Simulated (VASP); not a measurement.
LiNbO3: single point with PBE

Crystal: LiNbO3.

```
Li Nb O
1.0
     2.57510    1.48673    4.48312
    -2.57510    1.48673    4.48312
     0.00000   -2.97347    4.48312
Li Nb O
2 2 6
Cartesian
  0.0000 0.0000 3.7126
  0.0000 0.0000 10.4373
  0.0000 0.0000 -0.0556
  0.0000 0.0000 6.6691
  -0.6763 -1.4328 5.2784
  1.5790 0.1307 5.2784
  -0.9026 1.3021 5.2784
  -1.6725 -0.1846 7.5199
  0.6763 1.5407 7.5199
  0.9961 -1.3561 7.5199
```

This cell differs from its parent crystal: z stretched by -3 %, then relaxed in part.

```yaml
Program: VASP 6.6.1
Task: single point
Functional: PBE
Potentials_or_basis: VASP PAW PBE potentials, release 64 (Li_sv, Nb_sv, O)
Cutoff: 520 eV
k_mesh: 7 × 7 × 7
Occupations: fermi-dirac, width 0.02 eV
Spin: no spin polarisation
```

The largest force is 0.017 eV/Å and the band gap on the k mesh is 3.59 eV (least direct gap 3.68 eV).

Forces in eV/Å, atoms in the order of the input:
```
Li   0.000  0.000 -0.001
Li   0.000  0.000 -0.001
Nb   0.000  0.000 -0.014
Nb   0.000  0.000 -0.014
O    0.014 -0.008  0.005
O    0.000  0.017  0.005
O   -0.014 -0.008  0.005
O    0.014 -0.008  0.005
O   -0.014 -0.008  0.005
O    0.000  0.017  0.005
```

Levels at points of the mesh, in eV from the valence-band top:
```csv
k point,band 32,band 33,band 34,band 35,band 36,band 37
"(0.00, 0.00, 0.00)",-0.40,-0.03,-0.03,3.66,3.66,3.96
```

Run time: 3.2 min on 1 thread of Intel(R) Xeon(R) Platinum 8559C (Emerald Rapids) (shared host), peak memory 0.33 GiB.

Caveat: the cell differs from its parent crystal (z stretched by -3 %, then relaxed in part). A k mesh can miss the band edges.
